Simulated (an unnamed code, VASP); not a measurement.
**SbSe4 in VASP and in the unnamed code**

Contents of INCAR:

```
SYSTEM = SbSe4
  ALGO = Normal
  EDIFF = 1E-6
  EDIFFG = -0.04
  ENCUT = 600
  GGA = PE
  IBRION = 2
  ISIF = 3
  ISMEAR = 0
  LASPH = .TRUE.
  LCHARG = .FALSE.
  LREAL = .FALSE.
  LWAVE = .FALSE.
  NELM = 100
  NSW = 90
  PREC = Accurate
  SIGMA = 0.1
```

The input KPOINTS:

```
k-points
0
G
  4 4 2
  0 0 0
```

Contents of POSCAR:

```
SbSe4
1.0
    6.0112303400      0.0000000000      0.0000000000
    0.0000000000      6.0112303400      0.0000000000
    0.0000000000      0.0000000000      8.9568514600
Sb Se
1 4
Direct
    0.0000000000      0.0000000000      0.0000000000
    0.0000000000      0.5000000000      0.5000000000
    0.5000000000      0.0000000000      0.5000000000
    0.5000000000      0.5000000000      0.5000000000
    0.5000000000      0.5000000000      0.0000000000
```

Input for the unnamed code:

```yaml
crystal:
  lattice:
    - [6.01123034, 0.0, 0.0]
    - [0.0, 6.01123034, 0.0]
    - [0.0, 0.0, 8.95685146]
  atoms:
    - { symbol: Sb, position: [0.0, 0.0, 0.0] }
    - { symbol: Se, position: [0.0, 0.5, 0.5] }
    - { symbol: Se, position: [0.5, 0.0, 0.5] }
    - { symbol: Se, position: [0.5, 0.5, 0.5] }
    - { symbol: Se, position: [0.5, 0.5, 0.0] }
basis:
  ecutwfc: 420
kpoints:
  mp_grid: { grid: [4, 4, 2] }
hamiltonian:
  xc: pbe
scf:
  occupations: { method: gaussian, width: 0.1 }
  lower_state_search: "off"
output:
  forces: true
  stress: true
  eigenvalues: true
relax:
  adjacent_minimum: "off"
  f_tol: 0.04
  max_steps: 70
  cell: { stress_tol: 0.4 }
```

Alike in both runs: task relaxation of cell and atoms; functional PBE; k mesh 4 × 4 × 2; occupations gaussian, width 0.1 eV; no spin polarisation.

|  | VASP | unnamed code |
| --- | --- | --- |
| version | VASP 6.6.1 | unnamed code |
| potentials or method | VASP PAW PBE potentials, release 64 (Sb, Se), cutoff 600 eV | scalar-relativistic, plane waves, PAW |
| valence electrons in the cell | 29 | 79 |

|  | VASP | unnamed code | unnamed code less VASP |
| --- | --- | --- | --- |
| gap on the k mesh at the Fermi level, each at its own relaxed structure (eV) | none | none | - |
| relaxed volume (Å³/atom) | 26.22 | 26.25 | +0.030 |
| relaxed cell length with the largest relative difference (Å) | 5.244 | 5.250 | +0.0065 |

A gap of «none» marks a metal or a gap that the smearing closes. VASP's potentials hold 29 valence electrons a cell and the unnamed code's 79, so a difference there can come from the potentials and not from the codes.

Spin-orbit coupling is off throughout. Noted on VASP's run: the volume moved by over 15 %.

Time and hardware:

- unnamed code: 139 s of wall time on 1 thread of an Intel Xeon Platinum 8375C (Ice Lake), started by `dft run input.yaml --threads 1 --pin off --max-ram 2560MiB --backend cpu --events-out ev --progress --plain --runs-dir out`.

Each run was timed once on a shared host, so it is rough. The unnamed code's time covers its whole relaxation, of 17 steps. The unnamed code was a development build.
